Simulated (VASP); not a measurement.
**AlCoC6N6: single point with PBE**

Crystal: AlCoC6N6.

```
CELL_PARAMETERS angstrom
0.00000 5.12533 5.12533
5.12533 0.00000 5.12533
5.12533 5.12533 0.00000
ATOMIC_POSITIONS crystal
Al 0.00000 0.00000 0.00000
Co 0.50000 0.50000 0.50000
C 0.79615 0.20385 0.20385
C 0.20385 0.79615 0.20385
C 0.20385 0.20385 0.79615
C 0.20385 0.79615 0.79615
C 0.79615 0.20385 0.79615
C 0.79615 0.79615 0.20385
N 0.68279 0.31721 0.31721
N 0.31721 0.68279 0.31721
N 0.31721 0.31721 0.68279
N 0.31721 0.68279 0.68279
N 0.68279 0.31721 0.68279
N 0.68279 0.68279 0.31721
```

- Program: VASP 6.6.1
- Task: single point
- Functional: PBE
- Potentials or basis: VASP PAW PBE potentials, release 64 (Al, Co, C, N)
- Cutoff: 520 eV
- k mesh: 4 × 4 × 4
- Occupations: gaussian, width 0.02 eV
- Spin: no spin polarisation

| Quantity | Value |
| --- | --- |
| Pressure | 0.4 GPa |
| Largest force | 0.438 eV/Å |
| Band gap on the k mesh | 2.69 eV |

Forces in eV/Å, atoms in the order of the input:
```
Al   0.000  0.000  0.000
Co   0.000  0.000  0.000
C   -0.424  0.000  0.000
C    0.000 -0.424  0.000
C    0.000  0.000 -0.424
C    0.424  0.000  0.000
C    0.000  0.424  0.000
C    0.000  0.000  0.424
N    0.438  0.000  0.000
N    0.000  0.438  0.000
N    0.000  0.000  0.438
N   -0.438  0.000  0.000
N    0.000 -0.438  0.000
N    0.000  0.000 -0.438
```

Levels at points of the mesh, in eV from the valence-band top:
```tsv
k point	band 30	band 31	band 32	band 33	band 34	band 35	band 36	band 37
(0.00, 0.00, 0.00)	-1.23	-0.36	-0.36	-0.36	2.88	2.88	4.78	4.78
(0.50, 0.00, 0.00)	-0.93	-0.11	-0.11	-0.08	2.77	2.77	4.77	5.01
(0.50, 0.50, 0.00)	-1.23	-0.36	0.00	0.00	2.69	2.89	4.79	5.58
```

Wall time 110 s on 1 thread of AMD EPYC 9R45 96-Core Processor (Zen 5), with other jobs on the host, peak memory 0.41 GiB.

A k mesh can miss the band edges. Spin polarisation is off, so any magnetic state and its effect on volume and gap are missing.
